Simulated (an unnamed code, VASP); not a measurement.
# Two plane-wave programs on Ta

Contents of INCAR:

```
SYSTEM = Ta
ALGO = Normal ; EDIFF = 1E-7
EDIFFG = -0.005 ; ENCUT = 600
GGA = PE ; IBRION = 2
ISIF = 3 ; ISMEAR = -1
LASPH = .True. ; LCHARG = .False.
LREAL = .False. ; LWAVE = .False.
NELM = 100 ; NSW = 60
PREC = Accurate ; SIGMA = 0.08
```

File KPOINTS:

```
k-points
0
Gamma
  15 15 8
  0 0 0
```

Contents of POSCAR:

```
Ta
1.0
    2.9669564710      0.0000000000      0.0000000000
   -1.4834782355      2.5694596758      0.0000000000
    0.0000000000      0.0000000000      4.8064694830
Ta
2
Direct
    0.3333333333      0.6666666667      0.2500000000
    0.6666666667      0.3333333333      0.7500000000
```

Input for the unnamed code:

```yaml
crystal:
  lattice:
    - [2.966956471, 0.0, 0.0]
    - [-1.4834782355, 2.5694596758, 0.0]
    - [0.0, 0.0, 4.806469483]
  atoms:
    - { symbol: Ta, position: [0.3333333333, 0.6666666667, 0.25] }
    - { symbol: Ta, position: [0.6666666667, 0.3333333333, 0.75] }
kpoints:
  mp_grid: { grid: [15, 15, 8] }
scf:
  occupations: { method: fermi_dirac, width: 0.08 }
hamiltonian:
  xc: pbe
  pseudopotentials: { kind: paw }
output:
  forces: true
  stress: true
relax:
  f_tol: 0.005
  max_steps: 40
  cell: {}
```

Alike in both runs: task relaxation of cell and atoms; functional PBE; k mesh 15 × 15 × 8; occupations fermi-dirac, width 0.08 eV; no spin polarisation.

```csv
,VASP,unnamed code
version,VASP 6.6.1,unnamed code
potentials or method,"VASP PAW PBE potentials, release 64 (Ta_pv)","PAW with the unnamed code's default frozen-core files, scalar-relativistic"
plane-wave cutoff (eV),600,420
valence electrons in the cell,22,26
```

The unnamed code gave:

| Quantity | Value |
| --- | --- |
| relaxed volume (Å³/atom) | 18.74 |
| relaxed length of the cell vector where the two differ most in proportion (Å) | 5.143 |

Q: Estimate VASP's values.

A: Relaxed volume (Å³/atom): 18.75; relaxed length of the cell vector where the two differ most in proportion (Å): 5.144.

VASP's potentials hold 22 valence electrons a cell and the unnamed code's 26, so a difference there can come from the potentials and not from the codes.

Neither program's run includes spin-orbit coupling.

Cost of the runs:

|  | unnamed code | VASP |
| --- | --- | --- |
| wall time | 15 s | not given |
| run on | 1 thread | 1 core |
| processor | Intel Xeon 6975P-C (Granite Rapids) | Intel Xeon Platinum 8559C (Emerald Rapids) |
| launch command | `dft run input.yaml --threads 1 --pin off --max-ram 2048MiB --backend cpu --events-out ev --progress --plain --runs-dir out` | `mpirun -np 1 vasp_std > vasp.out` |

Each run was timed once on a shared host, so it is rough. The unnamed code's time covers its whole relaxation, of 8 steps. The unnamed code was a development build. These times show the scale of the cost.
